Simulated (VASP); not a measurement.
# CSO (R3m) in VASP: a series of runs

The runs below take CSO through single point, with LDA.

All numbers are computed with VASP 6.6.1; they aren't measurements. Logs are shortened: lines on timing, memory, paths and dates and some standing lists are left out, and cuts for length are marked.

### 1 The cell of the first run

The structure is trigonal, space group R3m (No. 160). Conventional cell: a = 6.588 Å, b = 6.588 Å, c = 6.071 Å, α = 90.00°, β = 90.00°, γ = 120.00°. Within 1.6 Å of C (site symmetry 3m) lie 1 O at 1.18 Å and 1 S at 1.56 Å. Within 2.1 Å of S (site symmetry 3m) lie 1 C at 1.56 Å. O (site symmetry 3m) has 1 C at 1.18 Å within 1.6 Å.

### 2 Single point, LDA

File INCAR:

```
PREC = Accurate
ENCUT = 600
EDIFF = 1E-6
ISMEAR = 0
SIGMA = 0.1
LREAL = False
LASPH = True
NELM = 120
ALGO = Normal
ISIF = 2
LWAVE = False
LCHARG = True
GGA = CA
LELF = True
LVHAR = True
NBANDS = 15
GGA_COMPAT = False
```

File KPOINTS:

```
Automatic mesh
0
Gamma
  6 6 6
```

File POSCAR:

```
CSO
1.0
    3.2939890256      1.9017854507      2.0235195782
   -3.2939890256      1.9017854507      2.0235195782
    0.0000000000     -3.8035709013      2.0235195782
C S O
1 1 1
Direct
    0.7977030000      0.7977030000      0.7977030000
    0.5410040000      0.5410040000      0.5410040000
    0.9914930000      0.9914930000      0.9914930000
```

Potentials or basis: VASP PAW LDA potentials, release 64 (C, S, O).

Started as:

```console
$ cat potpaw_LDA.64/C/POTCAR potpaw_LDA.64/S/POTCAR potpaw_LDA.64/O/POTCAR > POTCAR
$ mpirun -np 1 vasp_std > vasp.out
```

OUTCAR:

```text
PREC = Accurate
   ENCUT = 600
   EDIFF = 1E-6
   ISMEAR = 0
   LREAL = False
   LASPH = True
   NELM = 120
   ISIF = 2
   GGA = CA

 ion  position               nearest neighbor table
   1  0.798  0.798  0.798-   3 1.18   2 1.56
   2  0.541  0.541  0.541-   1 1.56
   3  0.991  0.991  0.991-   1 1.18

  LATTYP: Found a trigonal (rhomboedric) cell.
 ALAT       =     4.3083387848
 COS(alpha) =    -0.1691079086

  Lattice vectors:

 A1 = (   3.2939890256,   1.9017854507,   2.0235195782)
 A2 = (  -3.2939890256,   1.9017854507,   2.0235195782)
 A3 = (   0.0000000000,  -3.8035709013,   2.0235195782)

Analysis of symmetry for initial positions (statically):
=====================================================================
 Subroutine PRICEL returns:
 Original cell was already a primitive cell.

 Routine SETGRP: Setting up the symmetry group for a
 trigonal (rhombohedral) supercell.

 Subroutine GETGRP returns: Found  6 space group operations
 (whereof  6 operations were pure point group operations)
 out of a pool of 12 trial point group operations.

The static configuration has the point symmetry C_3v.

Analysis of symmetry for dynamics (positions and initial velocities):
=====================================================================
 Subroutine PRICEL returns:
 Original cell was already a primitive cell.

 Routine SETGRP: Setting up the symmetry group for a
 trigonal (rhombohedral) supercell.

 Subroutine GETGRP returns: Found  6 space group operations
 (whereof  6 operations were pure point group operations)
 out of a pool of 12 trial point group operations.

The dynamic configuration has the point symmetry C_3v.

 Subroutine INISYM returns: Found  6 space group operations
 (whereof  6 operations are pure point group operations),
 and found     1 'primitive' translations

----------------------------------------------------------------------------------------

                                     Primitive cell

  volume of cell :      76.0575

  direct lattice vectors                    reciprocal lattice vectors
     3.293989026  1.901785451  2.023519578     0.151791641  0.087636945  0.164729483
    -3.293989026  1.901785451  2.023519578    -0.151791641  0.087636945  0.164729483
     0.000000000 -3.803570901  2.023519578     0.000000000 -0.175273890  0.164729483

  length of vectors
     4.308338785  4.308338785  4.308338785     0.240534278  0.240534278  0.240534278

  position of ions in fractional coordinates (direct lattice)
     0.797703000  0.797703000  0.797703000
     0.541004000  0.541004000  0.541004000
     0.991493000  0.991493000  0.991493000

  ion indices of the primitive-cell ions
   primitive index   ion index
                 1           1
                 2           2
                 3           3

----------------------------------------------------------------------------------------

 KPOINTS: Automatic mesh

Automatic generation of k-mesh.
 Grid dimensions read from file:
 generate k-points for:    6    6    6

 Generating k-lattice:

  Cartesian coordinates                     Fractional coordinates (reciprocal lattice)
     0.025298607  0.014606157  0.027454914     0.166666667  0.000000000 -0.000000000
    -0.025298607  0.014606157  0.027454914     0.000000000  0.166666667 -0.000000000
     0.000000000 -0.029212315  0.027454914    -0.000000000 -0.000000000  0.166666667

  Length of vectors
     0.040089046  0.040089046  0.040089046

  Shift w.r.t. Gamma in fractional coordinates (k-lattice)
     0.000000000  0.000000000  0.000000000

 Subroutine IBZKPT returns following result:
 ===========================================

 Found     32 irreducible k-points:

 Following reciprocal coordinates:
            Coordinates               Weight
  0.000000  0.000000  0.000000      1.000000
  0.166667 -0.000000  0.000000      6.000000
  0.333333  0.000000 -0.000000      6.000000
  0.500000 -0.000000  0.000000      3.000000
  0.166667  0.166667  0.000000      6.000000
  0.333333  0.166667  0.000000     12.000000
[... 16 lines left out ...]
  0.500000  0.500000  0.166667      6.000000
 -0.333333  0.500000  0.166667     12.000000
 [... further k-points ...]
   k-points           NKPTS =     32   k-points in BZ     NKDIM =     32   number of bands    NBANDS=     15
   number of dos      NEDOS =    301   number of ions     NIONS =      3
   total plane-waves  NPLWV =  46656
   dimension x,y,z NGX =    36 NGY =   36 NGZ =   36
   dimension x,y,z NGXF=    72 NGYF=   72 NGZF=   72
   ions per type =               1   1   1
   NGX,Y,Z   is equivalent  to a cutoff of  13.89, 13.89, 13.89 a.u.
   NGXF,Y,Z  is equivalent  to a cutoff of  27.78, 27.78, 27.78 a.u.
 SYSTEM =  unknown system
   PREC   = accura    normal or accurate (medium, high low for compatibility)
   ISTART =      0    job   : 0-new  1-cont  2-samecut
   ICHARG =      2    charge: 1-file 2-atom 10-const
   ISPIN  =      1    spin polarized calculation?
   LNONCOLLINEAR =      F non collinear calculations
   LSORBIT =      F    spin-orbit coupling
   LASPH  =      T    aspherical Exc in radial PAW
   ENCUT  =  600.0 eV  44.10 Ry    6.64 a.u.   8.60  8.60  8.60*2*pi/ulx,y,z
   NELM   =    120;   NELMIN=  2; NELMDL= -5     # of ELM steps
   EDIFF  = 0.1E-05   stopping-criterion for ELM
   LREAL  =      F    real-space projection
   EDIFFG = 0.1E-04   stopping-criterion for IOM
   NSW    =      0    number of steps for IOM
   IBRION =     -1    ionic relax: 0-MD 1-quasi-New 2-CG
   NFREE  =      0    steps in history (QN), initial steepest desc. (CG)
   ISIF   =      2    stress and relaxation
   ISYM   =      2    0-nonsym 1-usesym 2-fastsym
   POTIM  = 0.5000    time-step for ionic-motion
   TEBEG  =    0.0;   TEEND  =   0.0 temperature during run
   PSTRESS=    0.0 pullay stress
   NELECT =      16.0000    total number of electrons
   NUPDOWN=      -1.0000    fix difference up-down
   EMIN   =  10.00;   EMAX   =-10.00  energy-range for DOS
   EFERMI =   0.00;   METHOD = LEGACY
   ISMEAR =     0;   SIGMA  =   0.10  broadening in eV -4-tet -1-fermi 0-gaus
   EFERMI_NEDOS =   21; number of points for ismear=-14 and -15
   IALGO  =     38    algorithm
   IMIX   =      4    mixing-type and parameters
     AMIX     =   0.40;   BMIX     =  1.00
     AMIX_MAG =   1.60;   BMIX_MAG =  1.00
  volume/ion in A,a.u.               =      25.35       171.09
  Fermi-wavevector in a.u.,A,eV,Ry     =   0.973645  1.839923 12.898118  0.947985
  Thomas-Fermi vector in A             =   2.104041
   LORBIT       =      0    0 simple, 1 ext, 2 COOP (PROOUT), +10 PAW based schemes
   GGA     = CA    functional components
   LHFCALC =     F    Hartree Fock is set to
   AEXX    =    0.0000 exact exchange contribution
   IVDW    =     0    specifies the selected vdW correction
   LEPSILON=     F    determine dielectric tensor
   LRPA    =     F    only Hartree local field effects (RPA)
 non-spin polarized calculation
 Gauss-broadening in eV      SIGMA  =   0.10
  energy-cutoff  :      600.00
  volume of cell :       76.06
 maximum number of plane-waves:      2579
 NGX is ok and might be reduce to    36
   NGX = 17   NGY = 17   NGZ = 17

 number of electron      15.9999998 magnetization

 Free energy of the ion-electron system (eV)
  ---------------------------------------------------
  ext. energy  EPLUGINS =         0.00000000
  ---------------------------------------------------
  free energy    TOTEN  =       -21.41737397 eV

  energy without entropy =      -21.41737397  energy(sigma->0) =      -21.41737397

 E-fermi :  -2.3890     XC(G=0):  -7.2516

 val. band max:       -2.8349160380   @ k =   0.5000  -0.0000   0.0000
 cond. band min:       1.9573391726   @ k =  -0.1667   0.1667   0.0000
 fundamental gap:      4.7922552106
 Fermi energy:        -2.3890375769

 k-point     1 :       0.0000    0.0000    0.0000
  band No.  band energies     occupation
      1     -23.7856      2.00000
      2     -16.0701      2.00000
      3      -9.0941      2.00000
      4      -6.9902      2.00000
      5      -6.9902      2.00000
      6      -6.8390      2.00000
      7      -2.9746      2.00000
      8      -2.9746      2.00000
      9       2.0307      0.00000
     10       2.0307      0.00000
     11       2.4679      0.00000
     12       5.7378      0.00000
     13       8.6709      0.00000
     14       8.6709      0.00000
     15      10.0273      0.00000

 k-point     2 :       0.1667   -0.0000    0.0000
  band No.  band energies     occupation
      1     -23.7834      2.00000
      2     -16.0672      2.00000
      3      -9.0136      2.00000
      4      -7.0987      2.00000
      5      -6.9935      2.00000
      6      -6.9217      2.00000
      7      -3.0585      2.00000
      8      -2.9404      2.00000
      9       2.0633      0.00000
     10       2.1007      0.00000
     11       2.9628      0.00000
     12       5.7094      0.00000
     13       8.1204      0.00000
     14       8.4580      0.00000
     15       9.7275      0.00000

 k-point     3 :       0.3333    0.0000   -0.0000
  band No.  band energies     occupation
      1     -23.7791      2.00000
      2     -16.0614      2.00000
      3      -8.8138      2.00000
      4      -7.3926      2.00000
      5      -7.0402      2.00000
      6      -7.0000      2.00000
      7      -3.2147      2.00000
      8      -2.8705      2.00000
      9       2.1282      0.00000
     10       2.4050      0.00000
     11       3.9894      0.00000
     12       5.6586      0.00000
     13       7.2698      0.00000
     14       7.4172      0.00000
     15       9.8132      0.00000

 k-point     4 :       0.5000   -0.0000    0.0000
  band No.  band energies     occupation
      1     -23.7769      2.00000
      2     -16.0585      2.00000
      3      -8.6774      2.00000
      4      -7.5808      2.00000
      5      -7.0908      2.00000
      6      -7.0032      2.00000
      7      -3.2877      2.00000
      8      -2.8349      2.00000
      9       2.1603      0.00000
     10       2.5842      0.00000
     11       4.8808      0.00000
     12       5.5704      0.00000
     13       6.2926      0.00000
     14       7.1482      0.00000
     15       9.7327      0.00000
[... 307 lines left out ...]
 k-point    22 :      -0.1667    0.3333    0.1667
  band No.  band energies     occupation
      1     -23.7758      2.00000
      2     -16.0437      2.00000
      3      -8.8257      2.00000
      4      -7.3657      2.00000
      5      -7.1213      2.00000
      6      -7.0628      2.00000
      7      -3.2173      2.00000
      8      -2.9653      2.00000
      9       2.2200      0.00000
     10       2.5410      0.00000
     11       4.4019      0.00000
     12       5.4938      0.00000
     13       6.9300      0.00000
     14       8.0318      0.00000
     15       8.3026      0.00000

 k-point    23 :       0.5000    0.5000    0.1667
  band No.  band energies     occupation
      1     -23.7692      2.00000
      2     -15.9997      2.00000
      3      -9.0069      2.00000
      4      -7.4462      2.00000
      5      -7.1597      2.00000
      6      -7.0093      2.00000
      7      -3.1007      2.00000
      8      -3.0811      2.00000
      9       2.2373      0.00000
     10       2.4731      0.00000
     11       4.3038      0.00000
     12       5.8547      0.00000
     13       7.1967      0.00000
     14       8.0685      0.00000
     15       9.1941      0.00000

 k-point    24 :      -0.3333    0.5000    0.1667
  band No.  band energies     occupation
      1     -23.7707      2.00000
      2     -16.0175      2.00000
      3      -8.8281      2.00000
      4      -7.4077      2.00000
      5      -7.2446      2.00000
      6      -7.0992      2.00000
      7      -3.2197      2.00000
      8      -3.0569      2.00000
      9       2.3694      0.00000
     10       2.6416      0.00000
     11       4.7060      0.00000
     12       5.8071      0.00000
     13       6.8081      0.00000
     14       7.3660      0.00000
     15       8.7963      0.00000

 [... further k-points ...]

------------------------ aborting loop because EDIFF is reached ----------------------------------------

  FORCE on cell =-STRESS in cart. coord.  units (eV):
  Direction    XX          YY          ZZ          XY          YZ          ZX
  --------------------------------------------------------------------------------------
  -------------------------------------------------------------------------------------
  Total       -0.4913937     -0.4913937     -2.1896160      0.0000000     -0.0000000      0.0000000
  in kB      -10.3513697    -10.3513697    -46.1249825      0.0000000     -0.0000000      0.0000000
  external PRESSURE =     -22.2759073 kB  Pullay stress =       0.0000000 kB

 VOLUME and BASIS-vectors are now :
 -----------------------------------------------------------------------------
  energy-cutoff  :      600.00
  volume of cell :       76.06
      direct lattice vectors                 reciprocal lattice vectors
     3.293989026  1.901785451  2.023519578     0.151791641  0.087636945  0.164729483
    -3.293989026  1.901785451  2.023519578    -0.151791641  0.087636945  0.164729483
     0.000000000 -3.803570901  2.023519578     0.000000000 -0.175273890  0.164729483

 POSITION                                       TOTAL-FORCE (eV/Angst)
 -----------------------------------------------------------------------------------
      0.00000      0.00000      4.84250         0.000000      0.000000      0.260546
      0.00000      0.00000      3.28420         0.000000      0.000000      0.449104
      0.00000      0.00000      6.01892         0.000000     -0.000000     -0.709650
 -----------------------------------------------------------------------------------
    total drift:                                0.000000      0.000000     -0.000099

  FREE ENERGIE OF THE ION-ELECTRON SYSTEM (eV)
  ---------------------------------------------------
  free  energy   TOTEN  =       -21.4173739695 eV

  energy  without entropy=      -21.4173739695  energy(sigma->0) =      -21.41737397
```

It took 24 s on 1 thread of Intel Xeon (Emerald Rapids), shared host; peak memory 0.19 GiB.

What came out:

| Quantity | Value |
| --- | --- |
| Free energy | -21.4174 eV |
| Pressure | -2.2 GPa |
| Largest force | 0.710 eV/Å |
| Band gap on the k mesh | 4.79 eV (least direct gap 4.94 eV) |

Forces in eV/Å, atoms in the order of the input:
```
C    0.000  0.000  0.261
S    0.000  0.000  0.449
O    0.000  0.000 -0.710
```

Levels at points of the mesh, in eV from the valence-band top:
```
           k point  band 6  band 7  band 8  band 9  band 10  band 11
(0.00, 0.00, 0.00)   -4.00   -0.14   -0.14    4.87     4.87     5.30
(0.50, 0.00, 0.00)   -4.17   -0.45    0.00    5.00     5.42     7.72
(0.50, 0.50, 0.00)   -4.08   -0.19   -0.15    4.88     5.21     6.94
(0.50, 0.50, 0.50)   -4.49   -0.51   -0.51    5.63     5.63     7.50
```

A k mesh can miss the band edges.

### 3 Single point, LDA

This run uses another cell than the first one, of 18.07 Å³/atom.

File INCAR:

```
SYSTEM = CSO
ALGO = Normal
EDIFF = 1E-6
ENCUT = 600
GGA_COMPAT = .False.
ISIF = 2
ISMEAR = 0
LASPH = .True.
LCHARG = .False.
LREAL = .False.
LWAVE = .False.
NBANDS = 15
NELM = 120
PREC = Accurate
SIGMA = 0.02
```

File KPOINTS:

```
k-points
0
Gamma
  6 6 6
  0 0 0
```

File POSCAR:

```
CSO
1.0
    2.8844180865      1.6653195587      1.8805854871
   -2.8844180865      1.6653195587      1.8805854871
    0.0000000000     -3.3306391174      1.8805854872
C S O
1 1 1
Direct
    0.7999813344      0.7999813344      0.7999813344
    0.5243452143      0.5243452143      0.5243452143
    1.0058734514      1.0058734514      1.0058734514
```

Potentials or basis: VASP PAW LDA potentials, release 64 (C, S, O).

Started as:

```console
$ cat potpaw_LDA.64/C/POTCAR potpaw_LDA.64/S/POTCAR potpaw_LDA.64/O/POTCAR > POTCAR
$ mpirun -np 1 vasp_std > vasp.out
```

OUTCAR:

```text
SYSTEM = CSO
   EDIFF = 1E-6
   ENCUT = 600
   ISIF = 2
   ISMEAR = 0
   LASPH = .True.
   LREAL = .False.
   NELM = 120
   PREC = Accurate

 ion  position               nearest neighbor table
   1  0.800  0.800  0.800-   3 1.16   2 1.56
   2  0.524  0.524  0.524-   1 1.56
   3  0.006  0.006  0.006-   1 1.16

  LATTYP: Found a trigonal (rhomboedric) cell.
 ALAT       =     3.8248867571
 COS(alpha) =    -0.1373895996

  Lattice vectors:

[... 623 lines left out ...]

  FORCE on cell =-STRESS in cart. coord.  units (eV):
  Direction    XX          YY          ZZ          XY          YZ          ZX
  --------------------------------------------------------------------------------------
  -------------------------------------------------------------------------------------
  Total       -0.0762391     -0.0762391      0.3220500      0.0000000      0.0000000      0.0000000
  in kB       -2.2536601     -2.2536601      9.5199315      0.0000000      0.0000000      0.0000000
  external PRESSURE =       1.6708704 kB  Pullay stress =       0.0000000 kB

 VOLUME and BASIS-vectors are now :
 -----------------------------------------------------------------------------
  energy-cutoff  :      600.00
  volume of cell :       54.20
      direct lattice vectors                 reciprocal lattice vectors
     2.884418087  1.665319559  1.880585487     0.173345190  0.100080892  0.177249764
    -2.884418087  1.665319559  1.880585487    -0.173345190  0.100080892  0.177249764
     0.000000000 -3.330639117  1.880585487     0.000000000 -0.200161784  0.177249764

 POSITION                                       TOTAL-FORCE (eV/Angst)
 -----------------------------------------------------------------------------------
      0.00000      0.00000      4.51330         0.000000      0.000000     -1.137526
      0.00000      0.00000      2.95823         0.000000     -0.000000      0.327352
      0.00000      0.00000      0.03314         0.000000      0.000000      0.810173
 -----------------------------------------------------------------------------------
    total drift:                               -0.000000     -0.000000     -0.001130

  FREE ENERGIE OF THE ION-ELECTRON SYSTEM (eV)
  ---------------------------------------------------
  free  energy   TOTEN  =       -21.5300612720 eV

  energy  without entropy=      -21.5300612720  energy(sigma->0) =      -21.53006127
```

Run time: 16 s. Hardware: 1 thread of Intel Xeon 8481C, shared host; peak memory 0.17 GiB.

What came out:

| Quantity | Value |
| --- | --- |
| Free energy | -21.5301 eV |
| Pressure | 0.2 GPa |
| Largest force | 1.138 eV/Å |
| Band gap on the k mesh | 4.29 eV (least direct gap 4.48 eV) |

Forces in eV/Å, atoms in the order of the input:
```
C    0.000  0.000 -1.138
S    0.000  0.000  0.327
O    0.000  0.000  0.810
```

Stress tensor (GPa, compression positive):
```
-0.23  0.00  0.00
 0.00 -0.23  0.00
 0.00  0.00  0.95
```

Caveat: forces of over 1 eV/Å act on the atoms, so gaps and moduli don't describe the material at rest.
